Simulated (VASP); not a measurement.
Runs of VASP 6.6.1 on Cu. The structure is that of space group P6_3/mmc (No. 194), or close to it. The cells are those of the table. This isn't the form of Cu at room conditions, which is fcc.

```tsv
task	cell	k mesh	cutoff (eV)	gap on the mesh (eV)	pressure (GPa)
relaxation of cell and atoms	relaxed to 25 GPa from a = 2.423, b = 2.423, c = 3.958 Å, angles 90.0, 90.0, 120.0°, 2 atoms	18 × 18 × 10	600	none	25.0
single point	a = 2.526, b = 2.526, c = 4.125 Å, angles 90.0, 90.0, 120.0°, 2 atoms	18 × 18 × 10	520	none	-0.3
single point	a = 2.299, b = 2.299, c = 3.764 Å, angles 90.0, 90.0, 120.0°, 2 atoms	24 × 24 × 12	520	none	90.8
single point	a = 2.469, b = 2.469, c = 4.033 Å, angles 90.0, 90.0, 120.0°, 2 atoms	18 × 18 × 10	520	none	(a)
relaxation of shape and atoms at fixed volume	relaxed from a = 2.602, b = 2.602, c = 4.249 Å, angles 90.0, 90.0, 120.0°, 2 atoms	18 × 18 × 10	600	none	-11.7
```

Alike in all rows: level PBEsol; potentials or basis VASP PAW PBE potentials, release 64 (Cu); no spin polarisation; smearing gaussian 0.1 eV.

Fill in the values left out.

(a) 12.7.

Caveats: the PAW data sets were made with another functional, which shifts forces and pressure a little; the cell stands under pressure (at least some runs); the cell is relaxed towards a set pressure, so the run minimises the enthalpy, not the energy (at least some runs).

A gap of «none» marks levels without a gap at the run's occupations.

Wall time of the runs with 2 atoms in the input: PBEsol single point (3 runs), 69 s to 1.8 min each; PBEsol cell relaxation (2 runs), 32 s to 3.2 min each. They ran on one MPI rank of Intel Xeon 6975P-C (Granite Rapids) or Intel Xeon Platinum 8259CL (Skylake/Cascade Lake). Launch command: `mpirun -np 1 vasp_std > vasp.out`. This isn't a like-for-like benchmark. The hosts were shared with other jobs.
